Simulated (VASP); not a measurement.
Set up this calculation in VASP 6.6.1, as the native input.

```yaml
Task: single point
Functional: HSE06
Potentials_or_basis: VASP PAW PBE potentials, release 64 (Ga_d, N)
Cutoff: 520 eV
k_mesh: 4 × 4 × 4
Occupations: gaussian, width 0.01 eV
Spin: no spin polarisation
Dipole_correction: no
Grid_for_exact_exchange_PRECFOCK: Normal
Further_INCAR_settings: ALGO = Normal; EDIFF = 1e-06; NBANDS = 16
Share_of_exact_exchange: 0.25
Screening_parameter: 0.2079 1/Å
```

The system is GaN.

```xyz
2
Lattice="0.0000 2.2535 2.2535 2.2535 0.0000 2.2535 2.2535 2.2535 0.0000" Properties=species:S:1:pos:R:3 pbc="T T T"
Ga    0.0000    0.0000    0.0000
N     3.3803    3.3803    3.3803
```

The input as run:

POSCAR

```
GaN
1.0
    0.0000000000      2.2535006100      2.2535006100
    2.2535006100      0.0000000000      2.2535006100
    2.2535006100      2.2535006100      0.0000000000
Ga N
1 1
Direct
    0.0000000000      0.0000000000      0.0000000000
    0.7500000000      0.7500000000      0.7500000000
```

INCAR.step1

```
ALGO = Normal
EDIFF = 1E-5
ENCUT = 520
GGA = PE
GGA_COMPAT = F
ISIF = 2
ISMEAR = 0
LASPH = T
LREAL = F
LWAVE = T
NBANDS = 16
NELM = 120
PREC = Accurate
SIGMA = 0.01
```

INCAR.step2

```
ALGO = Normal
EDIFF = 1E-6
ENCUT = 520
GGA = PE
GGA_COMPAT = F
HFSCREEN = 0.2079
ISIF = 2
ISMEAR = 0
ISTART = 1
LASPH = T
LCHARG = T
LELF = T
LHFCALC = T
LREAL = F
LVHAR = T
LWAVE = F
NBANDS = 16
NELM = 120
PREC = Accurate
PRECFOCK = Normal
SIGMA = 0.01
```

KPOINTS

```
k-points
0
Gamma
  4 4 4
```

Potentials or basis: VASP PAW PBE potentials, release 64 (Ga_d, N).

Launch:

```bash
$ cat potpaw_PBE.64/Ga_d/POTCAR potpaw_PBE.64/N/POTCAR > POTCAR
$ cp INCAR.step1 INCAR
$ mpirun -np 1 vasp_std > vasp.out
$ cp INCAR.step2 INCAR
$ mpirun -np 1 vasp_std > vasp.out
```

Results of the run:

| Quantity | Value |
| --- | --- |
| Pressure | -1.3 GPa |
| Band gap on the k mesh | 3.01 eV |

Caveat: the k points lie up to 0.60 Å⁻¹ apart; the PAW data sets were made with another functional, which shifts forces and pressure a little.

Run time: 4.1 min on 1 thread of Intel Xeon 8481C (shared host), peak memory 0.25 GiB.
